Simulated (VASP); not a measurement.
BaO6: single point with PBE

Crystal: BaO6.

```xyz
7
Lattice="4.8255 0.0000 0.0000 0.0000 4.8255 0.0000 0.0000 0.0000 4.8255" Properties=species:S:1:pos:R:3 pbc="T T T"
Ba    0.0000    0.0000    0.0000
O     2.4127    2.4127    0.6535
O     2.4127    2.4127    4.1720
O     0.6535    2.4127    2.4127
O     4.1720    2.4127    2.4127
O     2.4127    0.6535    2.4127
O     2.4127    4.1720    2.4127
```

```yaml
Program: VASP 6.6.1
Task: single point
Functional: PBE
Potentials_or_basis: VASP PAW PBE potentials, release 64 (Ba_sv, O_h)
Cutoff: 1340 eV
k_mesh: 4 × 4 × 4
Occupations: gaussian, width 0.1 eV
Spin: no spin polarisation
```

The pressure is -0.4 GPa, the largest force is 0.029 eV/Å and the band gap on the k mesh is zero (bands 23 and 24 overlap by 1.14 eV).

Forces on the atoms (eV/Å):
```
Ba   0.000  0.000  0.000
O    0.000  0.000  0.029
O    0.000  0.000 -0.029
O    0.029  0.000  0.000
O   -0.029  0.000  0.000
O    0.000  0.029  0.000
O    0.000 -0.029  0.000
```

Levels at points of the mesh, in eV from the Fermi level:
```tsv
k point	band 19	band 20	band 21	band 22	band 23	band 24	band 25	band 26	band 27	band 28
(0.00, 0.00, 0.00)	-5.34	-1.59	-1.59	-1.59	0.97	0.97	0.97	1.67	1.67	1.81
(0.50, 0.00, 0.00)	-5.33	-1.52	-0.32	-0.32	-0.15	-0.15	0.97	2.27	2.33	3.36
(0.50, 0.50, 0.00)	-5.17	-0.69	-0.18	-0.18	-0.17	-0.17	0.10	2.68	2.71	3.82
(0.50, 0.50, 0.50)	-5.15	-0.57	-0.57	-0.57	0.06	0.06	0.06	3.15	3.15	3.15
```

It took 80 s on 1 thread of Intel(R) Xeon(R) 6975P-C (Granite Rapids), on a shared host, peak memory 0.52 GiB.

Caveat: spin-orbit coupling is left out, which moves the levels of the heavy elements.
